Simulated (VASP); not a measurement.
# Co (C2/c) in VASP: single point with revPBE

Aim: the single point of Co with revPBE.

Program: VASP 6.6.1. These are calculated values, not measurements. Logs are shortened: lines on timing, memory, paths and dates and some standing lists are left out, and cuts for length are marked.

**1. The cell of the first run**

The typed cell holds 2 atoms: a = 2.606 Å, b = 2.606 Å, c = 4.959 Å, α = 105.23°, β = 105.23°, γ = 120.01°.

**2. Single point, revPBE, collinear spin, ferromagnetic start (12.41 Å³/atom)**

Input file INCAR:

```
  PREC = Accurate
  ENCUT = 520
  EDIFF = 1E-6
  ISMEAR = -1
  SIGMA = 0.05
  LREAL = F
  LASPH = T
  NELM = 150
  ALGO = Normal
  ISIF = 2
  LWAVE = F
  LCHARG = T
  ISPIN = 2
  MAGMOM = 1.713 1.713
  LORBIT = 11
  LMAXMIX = 4
  GGA = RE
  LELF = T
  LVHAR = T
  NBANDS = 20
```

Input file KPOINTS:

```
Automatic mesh
0
Gamma
  18 18 9
```

Input file POSCAR:

```
Co
1.0
   -1.7518913230      1.4404398124      1.2843429077
    1.4404398124     -1.7518913230      1.2843429077
    3.2522651257      3.2522651257     -1.8547669198
Co
2
Direct
    0.9584519035      0.0415480965      1.0000000000
    0.7915480965      0.2084519035      0.5000000000
```

Potentials or basis: VASP PAW PBE potentials, release 64 (Co).

On the command line:

```console
cat potpaw_PBE.64/Co/POTCAR > POTCAR
mpirun -np 1 vasp_std > vasp.out
```

OUTCAR:

```text
PREC = Accurate
   ENCUT = 520
   EDIFF = 1E-6
   ISMEAR = -1
   LREAL = F
   LASPH = T
   NELM = 150
   ISIF = 2
   ISPIN = 2
   LORBIT = 11
   GGA = RE

 ion  position               nearest neighbor table
   1  0.958  0.042  0.000-   2 2.59   2 2.59   2 2.59   2 2.59   2 2.59   2 2.59
   2  0.792  0.208  0.500-   1 2.59   1 2.59   1 2.59   1 2.59   1 2.59   1 2.59

  Warning from LATTYP: Got some problem with cell dimensions!
  Tried to take original basis but could not verify dimensions!
  LATTYP: Found a base centered monoclinic cell.
 ALAT       =     2.6061755323
 B/A-ratio  =     1.7322846951
 C/A-ratio  =     1.6191422468
 COS(beta)  =    -0.0001811014

  Lattice vectors:

 A1 = (   1.7518913230,  -1.4404398124,  -1.2843429077)
 A2 = (  -1.4404398124,   1.7518913230,  -1.2843429077)
 A3 = (   2.9408136151,   2.9408136151,   0.7139188956)

Analysis of symmetry for initial positions (statically):
=====================================================================
 Subroutine PRICEL returns:
 Original cell was already a primitive cell.

 Routine SETGRP: Setting up the symmetry group for a
 base centered monoclinic supercell.

 Subroutine GETGRP returns: Found  4 space group operations
 (whereof  2 operations were pure point group operations)
 out of a pool of  4 trial point group operations.

The static configuration has the point symmetry C_2 .
 The point group associated with its full space group is C_2h.

Analysis of symmetry for dynamics (positions and initial velocities):
=====================================================================
 Subroutine PRICEL returns:
 Original cell was already a primitive cell.

 Routine SETGRP: Setting up the symmetry group for a
 base centered monoclinic supercell.

 Subroutine GETGRP returns: Found  4 space group operations
 (whereof  2 operations were pure point group operations)
 out of a pool of  4 trial point group operations.

The dynamic configuration has the point symmetry C_2 .
 The point group associated with its full space group is C_2h.

Analysis of structural, dynamic, and magnetic symmetry:
=====================================================================
 Subroutine PRICEL returns:
 Original cell was already a primitive cell.

 Routine SETGRP: Setting up the symmetry group for a
 base centered monoclinic supercell.

 Subroutine GETGRP returns: Found  4 space group operations
 (whereof  2 operations were pure point group operations)
 out of a pool of  4 trial point group operations.

The overall configuration has the point symmetry C_2 .
 The point group associated with its full space group is C_2h.

 Subroutine INISYM returns: Found  4 space group operations
 (whereof  2 operations are pure point group operations),
 and found     1 'primitive' translations

----------------------------------------------------------------------------------------

                                     Primitive cell

  volume of cell :      24.8248

  direct lattice vectors                    reciprocal lattice vectors
    -1.751891323  1.440439812  1.284342908    -0.037368867  0.275881845  0.418223677
     1.440439812 -1.751891323  1.284342908     0.275881845 -0.037368867  0.418223677
     3.252265126  3.252265126 -1.854766920     0.165159540  0.165159540  0.040050977

  length of vectors
     2.606439480  2.606439480  4.959296041     0.502412449  0.502412449  0.236979806

  position of ions in fractional coordinates (direct lattice)
     0.958451903  0.041548097  0.000000000
     0.791548097  0.208451903  0.500000000

  ion indices of the primitive-cell ions
   primitive index   ion index
                 1           1
                 2           2

----------------------------------------------------------------------------------------

 KPOINTS: Automatic mesh

Automatic generation of k-mesh.
 Grid dimensions read from file:
 generate k-points for:   18   18    9

 Generating k-lattice:

  Cartesian coordinates                     Fractional coordinates (reciprocal lattice)
    -0.002076048  0.015326769  0.023234649     0.055555556  0.000000000 -0.000000000
     0.015326769 -0.002076048  0.023234649     0.000000000  0.055555556 -0.000000000
     0.018351060  0.018351060  0.004450109    -0.000000000 -0.000000000  0.111111111

  Length of vectors
     0.027911803  0.027911803  0.026331090

  Shift w.r.t. Gamma in fractional coordinates (k-lattice)
     0.000000000  0.000000000  0.000000000

 Subroutine IBZKPT returns following result:
 ===========================================

 Found    775 irreducible k-points:

 Following reciprocal coordinates:
            Coordinates               Weight
  0.000000  0.000000  0.000000      1.000000
  0.055556  0.000000 -0.000000      4.000000
  0.111111  0.000000 -0.000000      4.000000
  0.166667  0.000000  0.000000      4.000000
  0.222222  0.000000 -0.000000      4.000000
  0.277778  0.000000 -0.000000      4.000000
[... 16 lines left out ...]
 -0.277778  0.055556 -0.000000      4.000000
 -0.222222  0.055556  0.000000      4.000000
 [... further k-points ...]
   k-points           NKPTS =    775   k-points in BZ     NKDIM =    775   number of bands    NBANDS=     20
   number of dos      NEDOS =    301   number of ions     NIONS =      2
   total plane-waves  NPLWV =  16000
   dimension x,y,z NGX =    20 NGY =   20 NGZ =   40
   dimension x,y,z NGXF=    40 NGYF=   40 NGZF=   80
   ions per type =               2
   NGX,Y,Z   is equivalent  to a cutoff of  12.76, 12.76, 13.41 a.u.
   NGXF,Y,Z  is equivalent  to a cutoff of  25.51, 25.51, 26.82 a.u.
 SYSTEM =  unknown system
   PREC   = accura    normal or accurate (medium, high low for compatibility)
   ISTART =      0    job   : 0-new  1-cont  2-samecut
   ICHARG =      2    charge: 1-file 2-atom 10-const
   ISPIN  =      2    spin polarized calculation?
   LNONCOLLINEAR =      F non collinear calculations
   LSORBIT =      F    spin-orbit coupling
   LASPH  =      T    aspherical Exc in radial PAW
   ENCUT  =  520.0 eV  38.22 Ry    6.18 a.u.   4.85  4.85  9.22*2*pi/ulx,y,z
   NELM   =    150;   NELMIN=  2; NELMDL= -5     # of ELM steps
   EDIFF  = 0.1E-05   stopping-criterion for ELM
   LREAL  =      F    real-space projection
   EDIFFG = 0.1E-04   stopping-criterion for IOM
   NSW    =      0    number of steps for IOM
   IBRION =     -1    ionic relax: 0-MD 1-quasi-New 2-CG
   NFREE  =      0    steps in history (QN), initial steepest desc. (CG)
   ISIF   =      2    stress and relaxation
   ISYM   =      2    0-nonsym 1-usesym 2-fastsym
   POTIM  = 0.5000    time-step for ionic-motion
   TEBEG  =    0.0;   TEEND  =   0.0 temperature during run
   PSTRESS=    0.0 pullay stress
   NELECT =      18.0000    total number of electrons
   NUPDOWN=      -1.0000    fix difference up-down
   EMIN   =  10.00;   EMAX   =-10.00  energy-range for DOS
   EFERMI =   0.00;   METHOD = LEGACY
   ISMEAR =    -1;   SIGMA  =   0.05  broadening in eV -4-tet -1-fermi 0-gaus
   EFERMI_NEDOS =   21; number of points for ismear=-14 and -15
   IALGO  =     38    algorithm
   IMIX   =      4    mixing-type and parameters
     AMIX     =   0.40;   BMIX     =  1.00
     AMIX_MAG =   1.60;   BMIX_MAG =  1.00
  volume/ion in A,a.u.               =      12.41        83.76
  Fermi-wavevector in a.u.,A,eV,Ry     =   1.470745  2.779304 29.430620  2.163090
  Thomas-Fermi vector in A             =   2.585964
   LORBIT       =     11    0 simple, 1 ext, 2 COOP (PROOUT), +10 PAW based schemes
   GGA     = RE    functional components
   LHFCALC =     F    Hartree Fock is set to
   AEXX    =    0.0000 exact exchange contribution
   IVDW    =     0    specifies the selected vdW correction
   LEPSILON=     F    determine dielectric tensor
   LRPA    =     F    only Hartree local field effects (RPA)
 spin polarized calculation
  energy-cutoff  :      520.00
  volume of cell :       24.82
 maximum number of plane-waves:       687
   NGX =  9   NGY =  9   NGZ = 19

 number of electron      17.9999997 magnetization       3.4239489

 Free energy of the ion-electron system (eV)
  ---------------------------------------------------
  ext. energy  EPLUGINS =         0.00000000
  ---------------------------------------------------
  free energy    TOTEN  =       -13.08893896 eV

  energy without entropy =      -13.07071608  energy(sigma->0) =      -13.07982752

 E-fermi :   8.5985     XC(G=0): -12.5469

 val. band max:        8.5982408347   @ k =   0.2222   0.0556   0.3333
 cond. band min:       8.5994243749   @ k =  -0.2778   0.2222   0.4444
 fundamental gap:      0.0011835402
 Fermi energy:         8.5985032700

 spin component 1

 k-point     1 :       0.0000    0.0000    0.0000
  band No.  band energies     occupation
      1       0.4692      1.00000
      2       4.0127      1.00000
      3       6.0850      1.00000
      4       6.1041      1.00000
      5       6.1054      1.00000
      6       6.3487      1.00000
[... 12 lines left out ...]
     19      32.2656      0.00000
[... 513 lines left out ...]
      4       5.6483      1.00000
      5       6.0556      1.00000
      6       6.3005      1.00000
[... 12 lines left out ...]
     19      31.6764      0.00000
     20      33.5545      0.00000

 [... further k-points ...]

 spin component 2

 k-point     1 :       0.0000    0.0000    0.0000
  band No.  band energies     occupation
      1       0.3918      1.00000
      2       5.0125      1.00000
      3       7.8393      1.00000
      4       7.8788      1.00000
      5       7.8812      1.00000
      6       8.1769      0.99978
[... 12 lines left out ...]
     19      32.4902      0.00000
[... 513 lines left out ...]
      4       7.2578      1.00000
      5       7.8067      1.00000
      6       8.0346      0.99999
[... 12 lines left out ...]
     19      31.9179      0.00000
     20      33.6591      0.00000

 [... further k-points ...]

------------------------ aborting loop because EDIFF is reached ----------------------------------------

  FORCE on cell =-STRESS in cart. coord.  units (eV):
  Direction    XX          YY          ZZ          XY          YZ          ZX
  --------------------------------------------------------------------------------------
  -------------------------------------------------------------------------------------
  Total       -2.6680509     -2.6680509     -2.6568677     -0.0099789     -0.0038102     -0.0038102
  in kB     -172.1945649   -172.1945649   -171.4728022     -0.6440348     -0.2459067     -0.2459076
  external PRESSURE =    -171.9539773 kB  Pullay stress =       0.0000000 kB

 VOLUME and BASIS-vectors are now :
 -----------------------------------------------------------------------------
  energy-cutoff  :      520.00
  volume of cell :       24.82
      direct lattice vectors                 reciprocal lattice vectors
    -1.751891323  1.440439812  1.284342908    -0.037368867  0.275881845  0.418223677
     1.440439812 -1.751891323  1.284342908     0.275881845 -0.037368867  0.418223677
     3.252265126  3.252265126 -1.854766920     0.165159540  0.165159540  0.040050977

 POSITION                                       TOTAL-FORCE (eV/Angst)
 -----------------------------------------------------------------------------------
     -1.61926      1.30780      1.28434         0.001594     -0.001594     -0.000000
      0.53969      2.40112      0.35696        -0.001594      0.001594      0.000000
 -----------------------------------------------------------------------------------
    total drift:                                0.000000      0.000000     -0.000000

  FREE ENERGIE OF THE ION-ELECTRON SYSTEM (eV)
  ---------------------------------------------------
  free  energy   TOTEN  =       -13.0889389609 eV

  energy  without entropy=      -13.0707160797  energy(sigma->0) =      -13.07982752

 total charge

# of ion       s       p       d       tot
------------------------------------------
    1        0.439   0.417   7.185   8.042
    2        0.439   0.417   7.185   8.042
--------------------------------------------------
tot          0.878   0.835  14.371  16.084

 magnetization (x)

# of ion       s       p       d       tot
------------------------------------------
    1       -0.014  -0.054   1.832   1.764
    2       -0.014  -0.054   1.832   1.764
--------------------------------------------------
tot         -0.027  -0.109   3.663   3.527
```

It took 17 min on 1 thread of AMD EPYC (Zen 3), shared host; peak memory 0.55 GiB.

Results:

- Free energy: -13.0889 eV
- Pressure: -17.2 GPa
- Net moment: 3.42 μB per cell
- Site moments: Co +1.76 μB
- Valence electrons inside the program's atomic spheres: Co 8.04

Forces on the atoms (eV/Å):
```
Co   0.002 -0.002  0.000
Co  -0.002  0.002  0.000
```

Levels at points of the mesh, in eV from the Fermi level:
Spin up:
| k point | band 7 | band 8 | band 9 | band 10 | band 11 | band 12 | band 13 | band 14 | band 15 | band 16 |
| --- | --- | --- | --- | --- | --- | --- | --- | --- | --- | --- |
| (0.00, 0.00, 0.00) | -2.25 | -1.98 | -1.98 | -1.10 | -1.10 | 0.01 | 5.21 | 20.82 | 22.21 | 22.22 |
| (0.50, 0.00, 0.00) | -1.23 | -1.23 | -0.91 | -0.91 | 1.42 | 1.42 | 6.10 | 6.10 | 16.66 | 16.66 |
| (0.50, 0.50, 0.00) | -2.16 | -0.99 | -0.92 | -0.87 | 0.94 | 2.65 | 8.69 | 9.18 | 11.51 | 12.26 |
Spin down:
| k point | band 4 | band 5 | band 6 | band 7 | band 8 | band 9 | band 10 | band 11 |
| --- | --- | --- | --- | --- | --- | --- | --- | --- |
| (0.00, 0.00, 0.00) | -0.72 | -0.72 | -0.42 | -0.42 | -0.15 | -0.06 | -0.06 | 0.94 |
| (0.50, 0.00, 0.00) | -1.92 | 0.03 | 0.03 | 0.24 | 0.24 | 1.12 | 1.12 | 1.92 |
| (0.50, 0.50, 0.00) | -1.62 | -0.84 | -0.80 | -0.46 | 1.04 | 1.15 | 1.17 | 2.17 |

Caveat: the cell stands under tension; the PAW data sets were made with another functional, which shifts forces and pressure a little.
